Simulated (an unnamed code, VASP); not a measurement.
# Si3B2 in VASP and in the unnamed code

File INCAR:

```
ALGO = Normal ; EDIFF = 1E-6
EDIFFG = -0.01 ; ENCUT = 600
GGA = PE ; IBRION = 2
ISIF = 3 ; ISMEAR = 0
LASPH = T ; LCHARG = F
LREAL = F ; LWAVE = F
NELM = 100 ; NSW = 100
PREC = Accurate ; SIGMA = 0.1
```

File KPOINTS:

```
k-points
0
Gamma
  12 12 8
```

Contents of POSCAR:

```
Si3B2
1.0
    3.4747017699      0.0000000000      0.0000000000
   -1.7373508850      3.0091800033      0.0000000000
    0.0000000000      0.0000000000      5.5957508014
Si B
3 2
Direct
    0.0000000000      0.0000000000      0.0000000000
    0.3333333333      0.6666666667      0.6552939030
    0.6666666667      0.3333333333      0.3447060970
    0.3333333333      0.6666666667      0.2573956465
    0.6666666667      0.3333333333      0.7426043535
```

Input for the unnamed code:

```yaml
crystal:
  lattice:
    - [3.4747017699, 0.0, 0.0]
    - [-1.737350885, 3.0091800033, 0.0]
    - [0.0, 0.0, 5.5957508014]
  atoms:
    - { symbol: Si, position: [0.0, 0.0, 0.0] }
    - { symbol: Si, position: [0.3333333333, 0.6666666667, 0.655293903] }
    - { symbol: Si, position: [0.6666666667, 0.3333333333, 0.344706097] }
    - { symbol: B, position: [0.3333333333, 0.6666666667, 0.2573956465] }
    - { symbol: B, position: [0.6666666667, 0.3333333333, 0.7426043535] }
basis:
  ecutwfc: 420
kpoints:
  mp_grid: { grid: [12, 12, 8] }
hamiltonian:
  xc: pbe
scf:
  occupations: { method: gaussian, width: 0.1 }
output:
  forces: true
  stress: true
  eigenvalues: true
relax:
  adjacent_minimum: "off"
  f_tol: 0.01
  max_steps: 80
  cell: { stress_tol: 0.05 }
```

Alike in both runs: task relaxation of cell and atoms; functional PBE; k mesh 12 × 12 × 8; occupations gaussian, width 0.1 eV; no spin polarisation.

```csv
,VASP,unnamed code
version,VASP 6.6.1,unnamed code
potentials or method,"VASP PAW PBE potentials, release 64 (Si, B)","scalar-relativistic, plane waves, PAW"
plane-wave cutoff (eV),600,420
valence electrons in the cell,18,18
```

The unnamed code gave:

```
gap on the k mesh at the Fermi level, each at its own relaxed structure (eV)  : none
relaxed volume (Å³/atom)                                                      : 12.17
relaxed length of the cell vector where the two differ most in proportion (Å) : 6.158
```

Problem. Which values does VASP return?

Solution. gap on the k mesh at the Fermi level, each at its own relaxed structure (eV): none; relaxed volume (Å³/atom): 12.16; relaxed length of the cell vector where the two differ most in proportion (Å): 6.153.

A gap of «none» marks a metal or a gap that the smearing closes.

Run times:

- unnamed code: 67 s of wall time on 1 thread of an Arm Neoverse V2, started by `dft run input.yaml --threads 1 --pin off --max-ram 2560MiB --backend cpu --events-out ev --progress --plain --runs-dir out`.

Each run was timed once on a host shared with other jobs, which can slow it. The unnamed code's time covers its whole relaxation, of 12 steps. The unnamed code was a development build. These times show the scale of the cost.
